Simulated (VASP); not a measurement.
Here is a VASP 6.6.1 calculation.

INCAR

```
SYSTEM = MnSb
PREC = Accurate
ENCUT = 500
EDIFF = 1E-6
ISMEAR = 0
SIGMA = 0.1
LREAL = .FALSE.
LASPH = .TRUE.
NELM = 200
ALGO = Normal
ISIF = 2
LWAVE = .FALSE.
LCHARG = .TRUE.
ISPIN = 2
MAGMOM = 3.77 3.77 -0.14 -0.14
LORBIT = 11
LMAXMIX = 4
GGA = PE
LELF = .TRUE.
LVHAR = .TRUE.
NBANDS = 30
ISYM = 0
GGA_COMPAT = .FALSE.
```

KPOINTS

```
Automatic mesh
0
G
  1 4 2
  0 0 0
```

File POSCAR:

```
MnSb
1.0
    4.1299978706      0.0000000000      0.0000000000
   -2.0649989353      3.5766830735      0.0000000000
    0.0000000000      0.0000000000      5.8000000000
Mn Sb
2 2
Direct
    0.0000000000      0.0000000000      0.0000000000
    0.0000000000      0.0000000000      0.5000000000
    0.3333333333      0.6666666667      0.2500000000
    0.6666666667      0.3333333333      0.7500000000
```

Potentials or basis: VASP PAW PBE potentials, release 64 (Mn_pv, Sb).

Launch:

```bash
$ cat potpaw_PBE.64/Mn_pv/POTCAR potpaw_PBE.64/Sb/POTCAR > POTCAR
$ mpirun -np 1 vasp_std > vasp.out
```

Problem. Predict the net moment.

Solution. 5.06 μB per cell.

Problem. Estimate the pressure.

Solution. -4.5 GPa.

Problem. Estimate the site moments.

Solution. Mn +2.71; Sb -0.15 μB.

Forces on the atoms (eV/Å):
```
Mn   0.000  0.000  0.000
Mn   0.000  0.000  0.000
Sb   0.000  0.003  0.000
Sb   0.000 -0.003  0.000
```

Caveat: the k points lie up to 1.52 Å⁻¹ apart, too coarse for converged energies, forces and pressures.

The PBE single point behind this (4 atoms in its input) took 54 s of wall time on one MPI rank of Intel Xeon 8259CL. The host was shared, so the time is rough.
